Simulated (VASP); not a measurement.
A run of VASP 6.6.1:

File POSCAR:

```
CuF2
1.0
    4.5116294306      0.0000000000      0.0000000000
    0.0000000000      4.5116294306      0.0000000000
    0.0000000000      0.0000000000      3.2863422334
Cu F
2 4
Direct
    0.0000000000      0.0000000000      0.0000000000
    0.5000000000      0.5000000000      0.5000000000
    0.2937986983      0.2937986983      0.0000000000
    0.2062013017      0.7937986983      0.5000000000
    0.7062013017      0.7062013017      0.0000000000
    0.7937986983      0.2062013017      0.5000000000
```

Contents of INCAR.step1:

```
SYSTEM = CuF2
PREC = Accurate ; ENCUT = 660
ISMEAR = 1 ; SIGMA = 0.025
LREAL = .False. ; LASPH = .True.
NELM = 200 ; ISPIN = 2
MAGMOM = 0.8 0.8 0 0 0 0 ; LMAXMIX = 4
NBANDS = 38 ; GGA = PE
ALGO = Normal ; EDIFF = 1E-5
LWAVE = .True. ; LCHARG = .False.
GGA_COMPAT = .False.
```

The input INCAR.step2:

```
SYSTEM = CuF2
PREC = Accurate ; ENCUT = 660
EDIFF = 1E-6 ; ISMEAR = 1
SIGMA = 0.025 ; LREAL = .False.
LASPH = .True. ; NELM = 200
ALGO = Normal ; ISIF = 2
LWAVE = .False. ; LCHARG = .False.
ISPIN = 2 ; MAGMOM = 0.8 0.8 0 0 0 0
LORBIT = 11 ; LMAXMIX = 4
METAGGA = R2SCAN ; LMIXTAU = .True.
NBANDS = 38 ; ISTART = 1
GGA_COMPAT = .False.
```

The input KPOINTS:

```
Automatic mesh
0
Gamma
  4 4 5
  0 0 0
```

Potentials or basis: VASP PAW PBE potentials, release 64 (Cu, F).

The run is started by

```sh
$ cat potpaw_PBE.64/Cu/POTCAR potpaw_PBE.64/F/POTCAR > POTCAR
$ cp INCAR.step1 INCAR
$ mpirun -np 1 vasp_std > vasp.out
$ cp INCAR.step2 INCAR
$ mpirun -np 1 vasp_std > vasp.out
```

Hardware: 1 thread of Oxide Virtual Turin-like Processor (shared host).

Task: How long does it take, and how much memory?

Result: Run time: 9 min on 1 thread of Oxide Virtual Turin-like Processor (shared host), peak memory 0.27 GiB. Counts: k points 18.
